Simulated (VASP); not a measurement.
A run of VASP 6.6.1:

Contents of INCAR:

```
SYSTEM = Sb3Se
PREC = Accurate ; ENCUT = 500
EDIFF = 1E-6 ; ISMEAR = 0
SIGMA = 0.1 ; LREAL = .FALSE.
LASPH = .TRUE. ; NELM = 120
ALGO = Normal ; ISIF = 2
LWAVE = .FALSE. ; LCHARG = .TRUE.
GGA = PE ; LELF = .TRUE.
LVHAR = .TRUE. ; NBANDS = 31
GGA_COMPAT = .FALSE.
```

Contents of KPOINTS:

```
regular mesh
0
G
  6 6 4
  0 0 0
```

The input POSCAR:

```
Sb3Se
1.0
   -4.6878718071      0.0000000000      0.0000000000
    0.0000000000      0.0000000000     -4.6878718071
    0.0000000000     -9.3757436142      0.0000000000
Sb Se
6 2
Direct
    1.0000000000      0.5000000000      0.7500000000
    1.0000000000      0.5000000000      0.2500000000
    0.5000000000      0.5000000000      1.0000000000
    0.5000000000      0.5000000000      0.5000000000
    0.5000000000      1.0000000000      0.7500000000
    0.5000000000      1.0000000000      0.2500000000
    1.0000000000      0.0000000000      0.5000000000
    1.0000000000      1.0000000000      0.0000000000
```

Potentials or basis: VASP PAW PBE potentials, release 64 (Sb, Se).

Run with:

```bash
$ cat potpaw_PBE.64/Sb/POTCAR potpaw_PBE.64/Se/POTCAR > POTCAR
$ mpirun -np 1 vasp_std > vasp.out
```

Hardware: 1 thread of Intel(R) Xeon(R) Processor (Emerald Rapids), on a shared host.

Problem. Estimate the wall time of this run.

Solution. Run time: 2.4 min on 1 thread of Intel(R) Xeon(R) Processor (Emerald Rapids), on a shared host, peak memory 0.37 GiB. Counts: scf iterations 13, k points 30.
